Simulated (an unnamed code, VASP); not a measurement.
**One calculation of CaC, two programs**

The input INCAR:

```
PREC     = Accurate       # precision mode
ENCUT    = 600            # plane-wave cutoff, eV
EDIFF    = 1E-6           # SCF threshold, eV
ISMEAR   = 0              # smearing method
SIGMA    = 0.1            # smearing width, eV
LREAL    = F              # projectors in reciprocal space
LASPH    = T              # aspherical terms in the spheres
NELM     = 80             # most SCF steps
ALGO     = Normal         # electronic algorithm
ISIF     = 3              # what is computed and relaxed
LWAVE    = F              # write WAVECAR
LCHARG   = F              # write CHGCAR
GGA      = PE             # functional
IBRION   = 2              # ionic algorithm
NSW      = 90             # ionic steps
EDIFFG   = -0.04          # ionic threshold
```

The input KPOINTS:

```
Automatic mesh
0
Gamma
  6 6 4
```

File POSCAR:

```
CaC
1.0
    1.9908367724     -5.0513399459      0.0000000000
    1.9908367724      5.0513399459      0.0000000000
    0.0000000000      0.0000000000      3.8559469063
Ca C
2 2
Direct
    0.8620000000      0.1380000000      0.7500000000
    0.1380000000      0.8620000000      0.2500000000
    0.5830000000      0.4170000000      0.7500000000
    0.4170000000      0.5830000000      0.2500000000
```

Input for the unnamed code:

```yaml
crystal:
  lattice:
    - [1.9908367724, -5.0513399459, 0.0]
    - [1.9908367724, 5.0513399459, 0.0]
    - [0.0, 0.0, 3.8559469063]
  atoms:
    - { symbol: Ca, position: [0.862, 0.138, 0.75] }
    - { symbol: Ca, position: [0.138, 0.862, 0.25] }
    - { symbol: C, position: [0.583, 0.417, 0.75] }
    - { symbol: C, position: [0.417, 0.583, 0.25] }
basis:
  ecutwfc: 420
kpoints:
  mp_grid: { grid: [6, 6, 4] }
hamiltonian:
  xc: pbe
scf:
  occupations: { method: gaussian, width: 0.1 }
  lower_state_search: "off"
output:
  forces: true
  stress: true
  eigenvalues: true
relax:
  adjacent_minimum: "off"
  f_tol: 0.04
  max_steps: 70
  cell: { stress_tol: 0.4 }
```

Alike in both runs: task relaxation of cell and atoms; functional PBE; k mesh 6 × 6 × 4; occupations gaussian, width 0.1 eV; no spin polarisation.

|  | VASP | unnamed code |
| --- | --- | --- |
| version | VASP 6.6.1 | unnamed code |
| potentials or method | VASP PAW PBE potentials, release 64 (Ca_sv, C), cutoff 600 eV | scalar-relativistic, plane waves, PAW |
| valence electrons in the cell | 28 | 28 |

```tsv
	VASP	unnamed code	unnamed code less VASP
gap on the k mesh at the Fermi level, each at its own relaxed structure (eV)	none	none	-
relaxed volume (Å³/atom)	16.29	16.35	+0.068
relaxed cell length with the largest relative difference (Å)	7.105	7.157	+0.0515
```

A gap of «none» marks a metal or a gap that the smearing closes.

The k mesh is coarse, so the values compare programs but aren't converged. Noted on VASP's run: the volume moved by over 15 %.

Time and hardware:

- unnamed code: 62 s of wall time on 1 thread of an Intel Xeon Platinum 8488C (Sapphire Rapids), started by `dft run input.yaml --threads 1 --pin off --max-ram 2560MiB --backend cpu --events-out ev --progress --plain --runs-dir out`.

Each run was timed once on a shared host, so it is rough. The unnamed code's time covers its whole relaxation, of 21 steps. The unnamed code was a development build.
